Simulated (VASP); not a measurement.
Wanted: the native input for a VASP 6.6.1 run.

```
Task                   : single point
Functional             : PBE
Potentials or basis    : VASP PAW PBE potentials, release 64 (Co, O)
Cutoff                 : 520 eV
k mesh                 : 16 × 16 × 16
Occupations            : gaussian, width 0.1 eV
Spin                   : no spin polarisation
Dipole correction      : no
Further INCAR settings : ALGO = Normal; EDIFF = 1e-06; NBANDS = 14
```

The structure of CoO lies in POSCAR:

```
CoO
1.0
    2.5560078487      0.0000000000      0.0000000000
    0.0000000000      2.5560078487      0.0000000000
    0.0000000000      0.0000000000      2.5560078487
Co O
1 1
Direct
    0.0000000000      0.0000000000      0.0000000000
    0.5000000000      0.5000000000      0.5000000000
```

One way to write it, as run:

INCAR

```
PREC = Accurate
ENCUT = 520
EDIFF = 1E-6
ISMEAR = 0
SIGMA = 0.1
LREAL = False
LASPH = True
NELM = 100
ALGO = Normal
ISIF = 2
LWAVE = False
LCHARG = True
GGA = PE
LELF = True
LVHAR = True
NBANDS = 14
```

KPOINTS

```
regular mesh
0
Gamma
  16 16 16
```

Potentials or basis: VASP PAW PBE potentials, release 64 (Co, O).

Run with:

```console
$ cat potpaw_PBE.64/Co/POTCAR potpaw_PBE.64/O/POTCAR > POTCAR
$ mpirun -np 1 vasp_std > vasp.out
```

Results of the run:

| Property | Result |
| --- | --- |
| Pressure | -0.5 GPa |
| Band gap on the k mesh | zero (an odd number of electrons rules out a gap without spin polarisation) |

Caveat: an odd number of electrons without spin polarisation forces a metal; a magnetic or distorted state may lie lower; the run has no spin polarisation; semilocal functionals often make such compounds metallic where correlation or magnetic order opens a gap, which also shifts bond lengths.

Wall time 21 s on 1 thread of AMD EPYC 9R45 96-Core Processor (Zen 5), with other jobs on the host, peak memory 0.12 GiB.
